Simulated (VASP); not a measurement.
# Al16CN14 (a cell with a defect) in VASP: further runs

Runs on Al16CN14 (a cell with a defect). Level: PBE. Tasks: single point.

Program: VASP 6.6.1. These are calculated values, not measurements. Logs are shortened: lines on timing, memory, paths and dates and some standing lists are left out, and cuts for length are marked.

### 1 The cell of the first run

The cell holds a defect, 31 atoms: a = 6.260 Å, b = 6.260 Å, c = 10.035 Å, α = 90.00°, β = 90.00°, γ = 120.00°.

### 2 Single point, PBE

The input, INCAR:

```
ALGO = Normal
EDIFF = 1E-6
ENCUT = 520
GGA = PE
ISIF = 2
ISMEAR = -1
LASPH = True
LCHARG = False
LREAL = Auto
LWAVE = False
NBANDS = 82
NELM = 100
PREC = Accurate
SIGMA = 0.01
```

The input, KPOINTS:

```
Automatic mesh
0
Gamma
  2 2 2
  0.5 0.5 0.5
```

The input, POSCAR:

```
Al16CN14
1.0
    6.2595139128      0.0000000578      0.0000000000
   -3.1297570064      5.4208980350      0.0000000000
    0.0000000000      0.0000000000     10.0348065929
Al N C
16 14 1
Direct
    0.3335617487      0.1676197378      0.2514156910
    0.1669911613      0.3315905387      0.4987585623
    0.3347641525      0.1662151863      0.7503562219
    0.1643068462      0.3327866476      1.0003483692
    0.3333470765      0.6664567847      0.2526374125
    0.1682736661      0.8333221266      0.5013192158
    0.3349603544      0.6660885730      0.7498655984
    0.1679222633      0.8337412906      0.9971144071
    0.8282162552      0.1664112177      0.2533313178
    0.6707664894      0.3356708852      0.5006789703
    0.8346997110      0.1664052939      0.7496192776
    0.6660554068      0.3317041196      0.9990347597
    0.8111483149      0.6551870803      0.2521908245
    0.6705057111      0.8343896258      0.5005622873
    0.8359283098      0.6665557440      0.7464455514
    0.6673215525      0.8353029023      0.9975581353
    0.3347879577      0.1665448696      0.4384413690
    0.1627354422      0.3309972239      0.1902034249
    0.3304028743      0.1675261794      0.9425293490
    0.1699845008      0.3319035898      0.6901218933
    0.3344441505      0.6692112964      0.4398298054
    0.3320505225      0.6670487820      0.9413494466
    0.1730876389      0.8338104122      0.6937804137
    0.8321867402      0.1673140022      0.4410307136
    0.6600978712      0.3280621894      0.1870110265
    0.8331868638      0.1687375035      0.9395898646
    0.6673878608      0.3295364476      0.6933923603
    0.6637092464      0.8352467435      0.1858009004
    0.8332102422      0.6673285380      0.9422086757
    0.6681942763      0.8323415500      0.6932854933
    0.8381701780      0.6701728322      0.4388473279
```

Potentials or basis: VASP PAW PBE potentials, release 64 (Al, N, C).

On the command line:

```console
$ cat potpaw_PBE.64/Al/POTCAR potpaw_PBE.64/N/POTCAR potpaw_PBE.64/C/POTCAR > POTCAR
$ mpirun -np 1 vasp_std > vasp.out
```

OUTCAR:

```text
EDIFF = 1E-6
   ENCUT = 520
   GGA = PE
   ISIF = 2
   ISMEAR = -1
   LASPH = True
   LREAL = Auto
   NELM = 100
   PREC = Accurate

 ion  position               nearest neighbor table
   1  0.334  0.168  0.251-  17 1.88  25 1.88  18 1.91  13 3.02   2 3.06   6 3.09  10 3.10   9 3.10
                             4 3.10  12 3.11   5 3.12   8 3.13   5 3.14   9 3.16  13 3.24
   2  0.167  0.332  0.499-  17 1.90  24 1.91  20 1.92  21 1.92   1 3.06   5 3.07   9 3.07  11 3.10
                             3 3.10   7 3.10  14 3.11  10 3.12   6 3.12   6 3.14  10 3.14  14 3.15
   3  0.335  0.166  0.750-  23 1.89  20 1.89  27 1.89  19 1.93   8 3.06  12 3.07   6 3.08  10 3.10
                             4 3.10   2 3.10  15 3.13   7 3.13  11 3.13  11 3.13   7 3.13  15 3.13
   4  0.164  0.333  0.000-  19 1.89  26 1.90  18 1.91  22 1.91  11 3.09   7 3.10   3 3.10   1 3.10
                             5 3.11  16 3.11  12 3.12   8 3.12   9 3.12   8 3.14  12 3.14  16 3.15
   5  0.333  0.666  0.253-  21 1.88  28 1.91  18 1.92  13 3.03   2 3.07   6 3.08  14 3.09   4 3.11
                             9 3.11   1 3.12   8 3.13  16 3.14   1 3.14   9 3.15  13 3.23
   6  0.168  0.833  0.501-  21 1.89  31 1.90  17 1.91  23 1.93  15 3.05   5 3.08   7 3.08   3 3.08
                             1 3.09  10 3.11  14 3.12   2 3.12   2 3.14  14 3.14  10 3.14  13 3.16
   7  0.335  0.666  0.750-  23 1.87  30 1.89  20 1.91  22 1.92  16 3.07   8 3.07   6 3.08  14 3.09
                             4 3.10   2 3.10  15 3.13   3 3.13  11 3.13  11 3.13   3 3.13  15 3.13
   8  0.168  0.834  0.997-  22 1.88  19 1.89  29 1.90   3 3.06   7 3.07  15 3.09  12 3.12  16 3.12
                             4 3.12   1 3.13   5 3.13   4 3.14  16 3.14  12 3.14  13 3.21
   9  0.828  0.166  0.253-  24 1.88  25 1.91  28 1.92  18 1.92  10 3.05  14 3.07   2 3.07   1 3.10
[... 16 lines left out ...]
  18  0.163  0.331  0.190-   4 1.91   1 1.91   9 1.92   5 1.92
  19  0.330  0.168  0.943-   4 1.89   8 1.89  12 1.91   3 1.93
  20  0.170  0.332  0.690-   3 1.89   7 1.91  11 1.91   2 1.92
  21  0.334  0.669  0.440-   5 1.88   6 1.89  14 1.92   2 1.92
  22  0.332  0.667  0.941-   8 1.88  16 1.90   4 1.91   7 1.92
  23  0.173  0.834  0.694-   7 1.87   3 1.89  15 1.90   6 1.93
  24  0.832  0.167  0.441-   9 1.88  10 1.89  14 1.90   2 1.91
  25  0.660  0.328  0.187-   1 1.88  12 1.89  13 1.89   9 1.91
  26  0.833  0.169  0.940-  12 1.89   4 1.90  16 1.90  11 1.91
  27  0.667  0.330  0.693-  11 1.88   3 1.89  15 1.90  10 1.93
  28  0.664  0.835  0.186-  16 1.89  13 1.90   5 1.91   9 1.92
  29  0.833  0.667  0.942-  16 1.89   8 1.90  12 1.91  15 1.96
  30  0.668  0.832  0.693-  15 1.89   7 1.89  11 1.90  14 1.93
  31  0.838  0.670  0.439-  13 1.88   6 1.90  14 1.90  10 1.92

  LATTYP: Found a hexagonal cell.
 ALAT       =     6.2595139128
 C/A-ratio  =     1.6031287306

  Lattice vectors:

 A1 = (   6.2595139128,   0.0000000578,   0.0000000000)
 A2 = (  -3.1297570064,   5.4208980350,   0.0000000000)
 A3 = (   0.0000000000,   0.0000000000,  10.0348065929)

Analysis of symmetry for initial positions (statically):
=====================================================================
 Subroutine PRICEL returns:
 Original cell was already a primitive cell.

 Routine SETGRP: Setting up the symmetry group for a
 hexagonal supercell.

 Subroutine GETGRP returns: Found  1 space group operations
 (whereof  1 operations were pure point group operations)
 out of a pool of 24 trial point group operations.

The static configuration has the point symmetry C_1 .

Analysis of symmetry for dynamics (positions and initial velocities):
=====================================================================
 Subroutine PRICEL returns:
 Original cell was already a primitive cell.

 Routine SETGRP: Setting up the symmetry group for a
 hexagonal supercell.

 Subroutine GETGRP returns: Found  1 space group operations
 (whereof  1 operations were pure point group operations)
 out of a pool of 24 trial point group operations.

The dynamic configuration has the point symmetry C_1 .

 Subroutine INISYM returns: Found  1 space group operations
 (whereof  1 operations are pure point group operations),
 and found     1 'primitive' translations

----------------------------------------------------------------------------------------

                                     Primitive cell

  volume of cell :     340.5029

  direct lattice vectors                    reciprocal lattice vectors
[... 83 lines left out ...]

  Cartesian coordinates                     Fractional coordinates (reciprocal lattice)
     0.079878407  0.046117821  0.000000000     0.500000000 -0.000000000  0.000000000
    -0.000000001  0.092235640  0.000000000     0.000000000  0.500000000  0.000000000
     0.000000000  0.000000000  0.049826571     0.000000000  0.000000000  0.500000000

  Length of vectors
     0.092235640  0.092235640  0.049826571

  Shift w.r.t. Gamma in fractional coordinates (k-lattice)
     0.500000000  0.500000000  0.500000000

 Subroutine IBZKPT returns following result:
 ===========================================

 Found     12 irreducible k-points:

 Following reciprocal coordinates:
            Coordinates               Weight
  0.250000  0.250000  0.250000      2.000000
 -0.250000  0.500000  0.250000      2.000000
  0.500000  0.250000  0.250000      2.000000
 -0.250000 -0.250000  0.250000      2.000000
  0.250000  0.500000  0.250000      2.000000
  0.500000 -0.250000  0.250000      2.000000
 -0.250000  0.250000  0.250000      2.000000
 -0.250000  0.000000  0.250000      2.000000
  0.000000 -0.250000  0.250000      2.000000
  0.250000 -0.250000  0.250000      2.000000
  0.250000  0.000000  0.250000      2.000000
  0.000000  0.250000  0.250000      2.000000
   k-points           NKPTS =     12   k-points in BZ     NKDIM =     12   number of bands    NBANDS=     82
   number of dos      NEDOS =    301   number of ions     NIONS =     31
   total plane-waves  NPLWV = 184320
   dimension x,y,z NGX =    48 NGY =   48 NGZ =   80
   dimension x,y,z NGXF=    96 NGYF=   96 NGZF=  160
   ions per type =              16  14   1
   NGX,Y,Z   is equivalent  to a cutoff of  12.75, 12.75, 13.25 a.u.
   NGXF,Y,Z  is equivalent  to a cutoff of  25.50, 25.50, 26.51 a.u.
 SYSTEM =  unknown system
   PREC   = accura    normal or accurate (medium, high low for compatibility)
   ISTART =      0    job   : 0-new  1-cont  2-samecut
   ICHARG =      2    charge: 1-file 2-atom 10-const
   ISPIN  =      1    spin polarized calculation?
   LNONCOLLINEAR =      F non collinear calculations
   LSORBIT =      F    spin-orbit coupling
   LASPH  =      T    aspherical Exc in radial PAW
   ENCUT  =  520.0 eV  38.22 Ry    6.18 a.u.  11.64 11.64 18.66*2*pi/ulx,y,z
   NELM   =    100;   NELMIN=  2; NELMDL= -5     # of ELM steps
   EDIFF  = 0.1E-05   stopping-criterion for ELM
   LREAL  =      T    real-space projection
   EDIFFG = 0.1E-04   stopping-criterion for IOM
   NSW    =      0    number of steps for IOM
   IBRION =     -1    ionic relax: 0-MD 1-quasi-New 2-CG
   NFREE  =      0    steps in history (QN), initial steepest desc. (CG)
   ISIF   =      2    stress and relaxation
   ISYM   =      2    0-nonsym 1-usesym 2-fastsym
   POTIM  = 0.5000    time-step for ionic-motion
   TEBEG  =    0.0;   TEEND  =   0.0 temperature during run
   PSTRESS=    0.0 pullay stress
   NELECT =     122.0000    total number of electrons
   NUPDOWN=      -1.0000    fix difference up-down
   EMIN   =  10.00;   EMAX   =-10.00  energy-range for DOS
   EFERMI =   0.00;   METHOD = LEGACY
   ISMEAR =    -1;   SIGMA  =   0.01  broadening in eV -4-tet -1-fermi 0-gaus
   EFERMI_NEDOS =   21; number of points for ismear=-14 and -15
   IALGO  =     38    algorithm
   IMIX   =      4    mixing-type and parameters
     AMIX     =   0.40;   BMIX     =  1.00
     AMIX_MAG =   1.60;   BMIX_MAG =  1.00
  volume/ion in A,a.u.               =      10.98        74.12
  Fermi-wavevector in a.u.,A,eV,Ry     =   1.162754  2.197286 18.395032  1.351997
  Thomas-Fermi vector in A             =   2.299311
   LORBIT       =      0    0 simple, 1 ext, 2 COOP (PROOUT), +10 PAW based schemes
   GGA     = PE    functional components
   LHFCALC =     F    Hartree Fock is set to
   AEXX    =    0.0000 exact exchange contribution
   IVDW    =     0    specifies the selected vdW correction
   LEPSILON=     F    determine dielectric tensor
   LRPA    =     F    only Hartree local field effects (RPA)
 non-spin polarized calculation
  energy-cutoff  :      520.00
  volume of cell :      340.50
 maximum number of plane-waves:      9165
 NGX is ok and might be reduce to    48

 number of electron     121.9999999 magnetization

 Free energy of the ion-electron system (eV)
  ---------------------------------------------------
  ext. energy  EPLUGINS =         0.00000000
  ---------------------------------------------------
  free energy    TOTEN  =      -223.12814095 eV

  energy without entropy =     -223.12814095  energy(sigma->0) =     -223.12814095

 E-fermi :   7.0681     XC(G=0): -10.7368

 val. band max:        6.8128220309   @ k =   0.2500   0.0000   0.2500
 cond. band min:       9.1718823876   @ k =   0.2500   0.5000   0.2500
 fundamental gap:      2.3590603567
 Fermi energy:         7.0681403646

 k-point     1 :       0.2500    0.2500    0.2500
  band No.  band energies     occupation
      1      -8.6769      2.00000
      2      -8.2109      2.00000
      3      -8.1167      2.00000
      4      -7.9539      2.00000
      5      -7.7061      2.00000
      6      -7.6234      2.00000
[... 901 lines left out ...]
     72      12.0233      0.00000
     73      12.1845      0.00000
 [bands above 73 left out]

------------------------ aborting loop because EDIFF is reached ----------------------------------------

  FORCE on cell =-STRESS in cart. coord.  units (eV):
  Direction    XX          YY          ZZ          XY          YZ          ZX
  --------------------------------------------------------------------------------------
  -------------------------------------------------------------------------------------
  Total        4.8532381      2.6202063      2.6755433     -0.6090758      0.3860226      0.4657300
  in kB       22.8360679     12.3289249     12.5893039     -2.8659005      1.8163622      2.1914116
  external PRESSURE =      15.9180989 kB  Pullay stress =       0.0000000 kB

 VOLUME and BASIS-vectors are now :
 -----------------------------------------------------------------------------
  energy-cutoff  :      520.00
  volume of cell :      340.50
      direct lattice vectors                 reciprocal lattice vectors
     6.259513913  0.000000058  0.000000000     0.159756813  0.092235641  0.000000000
    -3.129757006  5.420898035  0.000000000    -0.000000002  0.184471279  0.000000000
     0.000000000  0.000000000 10.034806593     0.000000000  0.000000000  0.099653141

 POSITION                                       TOTAL-FORCE (eV/Angst)
 -----------------------------------------------------------------------------------
      1.56333      0.90865      2.52291        -0.229371      0.056149      0.148215
      0.00749      1.79752      5.00495        -0.129024      0.099686     -0.072040
      1.57525      0.90104      7.52968         0.125257     -0.066563     -0.085160
     -0.01306      1.80400      0.00350        -0.123066      0.074133     -0.090411
      0.00074      3.61279      2.53517         0.183547     -0.133758     -0.046276
     -1.55478      4.51735      5.03064        -0.119165      0.084585     -0.079338
[... 23 lines left out ...]
      1.57754      4.51204      6.95699        -0.228787      0.135834      0.135240
      3.14906      3.63294      4.40375         0.089354     -0.145284      0.123175
 -----------------------------------------------------------------------------------
    total drift:                                0.003956     -0.002907      0.011743

  FREE ENERGIE OF THE ION-ELECTRON SYSTEM (eV)
  ---------------------------------------------------
  free  energy   TOTEN  =      -223.1281409532 eV

  energy  without entropy=     -223.1281409532  energy(sigma->0) =     -223.12814095
```

Wall time 15 min (1 thread of Intel Xeon 8259CL, shared host); peak memory 0.55 GiB.

Results:

- Free energy: -223.1281 eV
- Pressure: 1.6 GPa
- Largest force: 0.309 eV/Å
- Band gap on the k mesh: 2.36 eV

Forces on the atoms (eV/Å):
```
Al  -0.229  0.056  0.148
Al  -0.129  0.100 -0.072
Al   0.125 -0.067 -0.085
Al  -0.123  0.074 -0.090
Al   0.184 -0.134 -0.046
Al  -0.119  0.085 -0.079
Al   0.133 -0.041 -0.118
Al  -0.185  0.010 -0.225
Al   0.230 -0.123 -0.041
Al  -0.142  0.092 -0.068
Al   0.103 -0.090 -0.110
Al  -0.095  0.095 -0.272
Al  -0.040  0.160  0.151
Al  -0.072  0.037 -0.052
Al   0.104 -0.082 -0.098
Al  -0.079  0.060 -0.092
N    0.183 -0.116  0.165
N   -0.121  0.104  0.122
N    0.184 -0.079  0.066
N   -0.184  0.092  0.082
N    0.149 -0.045  0.034
N    0.115 -0.156  0.182
N   -0.166  0.111  0.091
N    0.132 -0.093  0.069
N    0.238 -0.089 -0.176
N    0.161 -0.084  0.132
N   -0.178  0.094  0.084
N   -0.210  0.080  0.047
N    0.173 -0.043 -0.006
N   -0.229  0.136  0.135
C    0.089 -0.145  0.123
```

Stress tensor (GPa, compression positive):
```
 2.28 -0.29  0.22
-0.29  1.23  0.18
 0.22  0.18  1.26
```

Levels at points of the mesh, in eV from the valence-band top:
```csv
k point,band 58,band 59,band 60,band 61,band 62,band 63,band 64,band 65
"(0.25, 0.25, 0.25)",-1.13,-0.80,-0.45,-0.35,2.39,2.93,3.38,4.47
```

Caveat: the k points lie up to 0.58 Å⁻¹ apart.

### 3 Single point, PBE

The input, INCAR:

```
PREC = Accurate ; ENCUT = 520
EDIFF = 1E-6 ; ISMEAR = -1
SIGMA = 0.01 ; LREAL = Auto
LASPH = True ; NELM = 80
ALGO = Normal ; ISIF = 2
LWAVE = False ; LCHARG = False
GGA = PE ; NELECT = 120.0
NBANDS = 82
```

KPOINTS is that of step 2.

The input, POSCAR:

```
Al16CN14
1.0
    6.2595139128      0.0000000578      0.0000000000
   -3.1297570064      5.4208980350      0.0000000000
    0.0000000000      0.0000000000     10.0348065929
Al N C
16 14 1
Direct
    0.3471611704      0.2041227981      0.2632863660
    0.1642061474      0.3326615165      0.5031648137
    0.3423676092      0.1817981444      0.7470020331
    0.1609667339      0.3322250678      0.9979736400
    0.3446969549      0.6458723442      0.2658316878
    0.1763382235      0.8400713865      0.5083620281
    0.3411475333      0.6621992982      0.7462474562
    0.1637422768      0.8332928146      0.9343810081
    0.8245724907      0.1640782038      0.2540685374
    0.6804505885      0.3394820676      0.5012606165
    0.8348553327      0.1680481218      0.7512303720
    0.6623646355      0.3296744500      0.9958217440
    0.7862114274      0.6438049295      0.2532624198
    0.6794913070      0.8451048877      0.5012590353
    0.8234083709      0.6625370664      0.7437713907
    0.6618302685      0.8352160618      0.9959996979
    0.3404067735      0.1725210640      0.4432488583
    0.1589122809      0.3301799346      0.1907494136
    0.3303667573      0.1725029278      0.9401739971
    0.1674632511      0.3323908796      0.6896827976
    0.3387314495      0.6735127069      0.4458764932
    0.3301537416      0.6634586867      0.9392072718
    0.1722435826      0.8359108683      0.7058722316
    0.8366559395      0.1718455764      0.4393576703
    0.6536826156      0.3220956481      0.1854018860
    0.8299469369      0.1675645702      0.9405481721
    0.6708598844      0.3322247628      0.6905873479
    0.6527558679      0.8324209726      0.1863459405
    0.8240598698      0.6647339821      0.9411268559
    0.6703757270      0.8367607643      0.6899630152
    0.8505700469      0.6795245056      0.4358728925
```

Potentials or basis: VASP PAW PBE potentials, release 64 (Al, N, C).

On the command line:

```console
$ cat potpaw_PBE.64/Al/POTCAR potpaw_PBE.64/N/POTCAR potpaw_PBE.64/C/POTCAR > POTCAR
$ mpirun -np 1 vasp_std > vasp.out
```

Wall time 15 min (1 thread of Intel Xeon 8259CL, shared host); peak memory 0.54 GiB.

It converged, with:

* Free energy: -236.6220 eV
* Largest force: 0.533 eV/Å

Forces on the atoms (eV/Å):
```
Al  -0.071 -0.291 -0.218
Al  -0.053  0.068 -0.114
Al   0.045 -0.141 -0.053
Al  -0.085  0.088 -0.011
Al  -0.090  0.053 -0.393
Al   0.020  0.218 -0.081
Al   0.070 -0.117 -0.074
Al  -0.191  0.100  0.136
Al   0.114 -0.074 -0.179
Al  -0.128 -0.179 -0.132
Al   0.198 -0.043 -0.080
Al  -0.132  0.080 -0.044
Al   0.122  0.144 -0.291
Al  -0.286  0.194 -0.144
Al   0.184 -0.019  0.041
Al  -0.114  0.024  0.018
N    0.141 -0.099  0.505
N   -0.068  0.144  0.156
N    0.159 -0.158 -0.144
N   -0.176  0.146  0.089
N    0.185 -0.080  0.270
N    0.187 -0.101 -0.008
N   -0.187  0.098  0.153
N    0.145 -0.096  0.158
N   -0.017  0.025  0.174
N    0.151 -0.096  0.075
N   -0.246  0.201 -0.020
N   -0.162  0.033  0.139
N    0.232 -0.014 -0.128
N   -0.138  0.014  0.091
C    0.191 -0.121  0.110
```

Levels at points of the mesh, in eV from the Fermi level:
```
           k point  band 58  band 59  band 60  band 61  band 62  band 63
(0.25, 0.25, 0.25)    -1.26    -1.07    -0.63     0.74     2.98     3.52
```

Caveat: the k points lie up to 0.58 Å⁻¹ apart; the cell carries a net charge on a neutralising background, which shifts energy and pressure; the cell is charged against a uniform background, so pressure and absolute levels hang on convention.
